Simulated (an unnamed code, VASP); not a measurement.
# ZnS in VASP and in the unnamed code

File POSCAR:

```
ZnS
1.0
    3.8109987816      0.0000000000      0.0000000000
   -1.9054993908      3.3004217586      0.0000000000
    0.0000000000      0.0000000000      6.2340000000
Zn S
2 2
Direct
    0.2674831703      0.6184610016      0.0000000000
    0.6666666667      0.3333333333      0.5000000000
    0.3333333333      0.6666666667      0.3850000000
    0.6666666667      0.3333333333      0.8850000000
```

INCAR.step1

```
SYSTEM = ZnS
ALGO     = Normal         ! electronic algorithm
EDIFF    = 1E-4           ! SCF threshold, eV
ENCUT    = 520            ! plane-wave cutoff, eV
GGA      = PE             ! functional
ISMEAR   = 0              ! smearing method
LASPH    = .TRUE.         ! aspherical terms in the spheres
LCHARG   = .FALSE.        ! write CHGCAR
LREAL    = .FALSE.        ! projectors in reciprocal space
LWAVE    = .TRUE.         ! write WAVECAR
NBANDS   = 26             ! bands
NELM     = 100            ! most SCF steps
PREC     = Accurate       ! precision mode
SIGMA    = 0.05           ! smearing width, eV
```

The input INCAR.step2:

```
SYSTEM = ZnS
ALGO     = Normal         ! electronic algorithm
EDIFF    = 1E-6           ! SCF threshold, eV
ENCUT    = 520            ! plane-wave cutoff, eV
ISIF     = 2              ! what is computed and relaxed
ISMEAR   = 0              ! smearing method
ISTART   = 1            
LASPH    = .TRUE.         ! aspherical terms in the spheres
LCHARG   = .FALSE.        ! write CHGCAR
LMIXTAU  = .TRUE.       
LREAL    = .FALSE.        ! projectors in reciprocal space
LWAVE    = .FALSE.        ! write WAVECAR
METAGGA  = R2SCAN         ! meta-GGA
NBANDS   = 26             ! bands
NELM     = 100            ! most SCF steps
PREC     = Accurate       ! precision mode
SIGMA    = 0.05           ! smearing width, eV
```

The input KPOINTS:

```
k-points
0
G
  6 6 4
  0 0 0
```

Input for the unnamed code:

```yaml
crystal:
  lattice:
    - [3.8109987816, 0.0, 0.0]
    - [-1.9054993908, 3.3004217586, 0.0]
    - [0.0, 0.0, 6.234]
  atoms:
    - { symbol: Zn, position: [0.2674831703, 0.6184610016, 0.0] }
    - { symbol: Zn, position: [0.6666666667, 0.3333333333, 0.5] }
    - { symbol: S, position: [0.3333333333, 0.6666666667, 0.385] }
    - { symbol: S, position: [0.6666666667, 0.3333333333, 0.885] }
basis:
  ecutwfc: 500
kpoints:
  mp_grid: { grid: [6, 6, 4] }
hamiltonian:
  xc: r2scan
scf:
  occupations: { method: gaussian, width: 0.05 }
output:
  forces: true
  stress: true
  eigenvalues: true
```

Alike in both runs: task single point; functional r2SCAN; k mesh 6 × 6 × 4; occupations gaussian, width 0.05 eV; no spin polarisation.

|  | VASP | unnamed code |
| --- | --- | --- |
| version | VASP 6.6.1 | unnamed code |
| potentials or method | VASP PAW PBE potentials, release 64 (Zn, S) | scalar-relativistic, plane waves, PAW |
| plane-wave cutoff (eV) | 520 | 500 |
| valence electrons in the cell | 36 | 36 |

VASP gave:

| Quantity | Value |
| --- | --- |
| gap on the k mesh at the Fermi level (eV) | 2.75 |
| least direct gap on the mesh (eV) | 2.75 |
| pressure (GPa) | 1.4 |
| traceless stress, the component that is largest in VASP (GPa) | 3.18 |
| rms of the force components (eV/Å) | 0.907 |

Estimate the unnamed code's values.

gap on the k mesh at the Fermi level (eV): 2.74; least direct gap on the mesh (eV): 2.74; pressure (GPa): 1.3; traceless stress, the component that is largest in VASP (GPa): 3.12; rms of the force components (eV/Å): 0.901.

VASP's potentials were made for PBE, not for r2SCAN. Atom by atom the forces differ by 0.007 eV/Å (rms over components).

How long it took:

- unnamed code: 13 s of wall time on 1 thread of an Intel Xeon 6975P-C (Granite Rapids), started by `dft run input.yaml --threads 1 --pin off --max-ram 2560MiB --backend cpu --events-out ev --progress --plain --runs-dir out`.

Each time is that of a single run on a host shared with other jobs, which can slow it. A time includes anything else that the run computed. The unnamed code was a development build.
